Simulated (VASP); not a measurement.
Here is a VASP 6.6.1 calculation.

File INCAR:

```
PREC     = Accurate       # precision mode
ENCUT    = 500            # plane-wave cutoff, eV
EDIFF    = 1E-6           # SCF threshold, eV
ISMEAR   = 0              # smearing method
SIGMA    = 0.02           # smearing width, eV
LREAL    = False          # projectors in reciprocal space
LASPH    = True           # aspherical terms in the spheres
NELM     = 120            # most SCF steps
ALGO     = Normal         # electronic algorithm
ISIF     = 2              # what is computed and relaxed
LWAVE    = False          # write WAVECAR
LCHARG   = True           # write CHGCAR
GGA      = PE             # functional
LELF     = True           # ELF
LVHAR    = True         
NBANDS   = 15             # bands
GGA_COMPAT= False
```

The input KPOINTS:

```
regular mesh
0
Gamma
  6 6 6
```

Contents of POSCAR:

```
CsI
1.0
    0.0000000000      3.9273386338      3.9273386338
    3.9273386338      0.0000000000      3.9273386338
    3.9273386338      3.9273386338      0.0000000000
Cs I
1 1
Direct
    0.0000000000      0.0000000000      0.0000000000
    0.5000000000      0.5000000000      0.5000000000
```

Potentials or basis: VASP PAW PBE potentials, release 64 (Cs_sv, I).

Run with:

```sh
$ cat potpaw_PBE.64/Cs_sv/POTCAR potpaw_PBE.64/I/POTCAR > POTCAR
$ mpirun -np 1 vasp_std > vasp.out
```

Problem. Predict the pressure.

Solution. 0.0 GPa.

Problem. Estimate the band gap on the k mesh.

Solution. 3.86 eV.

Caveat: spin-orbit coupling is left out, which moves the levels of the heavy elements.

The PBE single point behind this (2 atoms in its input) needed 31 s of wall time on one MPI rank of AMD EPYC 7R43 (Zen 3). The host was shared, so the time is rough.
